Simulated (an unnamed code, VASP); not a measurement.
# Two plane-wave programs on TaN

```
CELL_PARAMETERS angstrom
-2.33584 2.33584 2.01148
2.33584 -2.33584 2.01148
2.33584 2.33584 -2.01148
ATOMIC_POSITIONS crystal
Ta 0.75000 0.25000 0.50000
Ta 0.00000 0.00000 0.00000
N 0.50000 0.50000 0.00000
N 0.25000 0.75000 0.50000
```

Alike in both runs: task relaxation of cell and atoms; functional PBE; k mesh 6 × 6 × 6; occupations gaussian, width 0.1 eV; no spin polarisation.

|  | VASP | unnamed code |
| --- | --- | --- |
| version | VASP 6.6.1 | unnamed code |
| potentials or method | VASP PAW PBE potentials, release 64 (Ta_pv, N), cutoff 600 eV | scalar-relativistic, plane waves, PAW |
| valence electrons in the cell | 32 | 36 |

```csv
,VASP,unnamed code,unnamed code less VASP
"gap on the k mesh at the Fermi level, each at its own relaxed structure (eV)",none,none,-
relaxed volume (Å³/atom),14.65,14.70,+0.048
relaxed cell length with the largest relative difference (Å),4.317,4.324,+0.0066
```

A gap of «none» marks a metal or a gap that the smearing closes. VASP's potentials hold 32 valence electrons a cell and the unnamed code's 36, so a difference there can come from the potentials and not from the codes.

Spin-orbit coupling is off throughout. Noted on VASP's run: the volume moved by over 15 %.

How long it took:

|  | VASP | unnamed code |
| --- | --- | --- |
| wall time | not given | 15 s |
| run on | 1 core | 1 thread |
| processor | Intel Xeon 6975P-C (Granite Rapids) | AMD EPYC 7B13 (Zen 3) |
| launch command | `mpirun -np 1 vasp_std > vasp.out` | `dft run input.yaml --threads 1 --pin off --max-ram 2560MiB --backend cpu --events-out ev --progress --plain --runs-dir out` |

Each run was timed once on a host shared with other jobs, which can slow it. The unnamed code's time covers its whole relaxation, of 10 steps. The unnamed code was a development build.
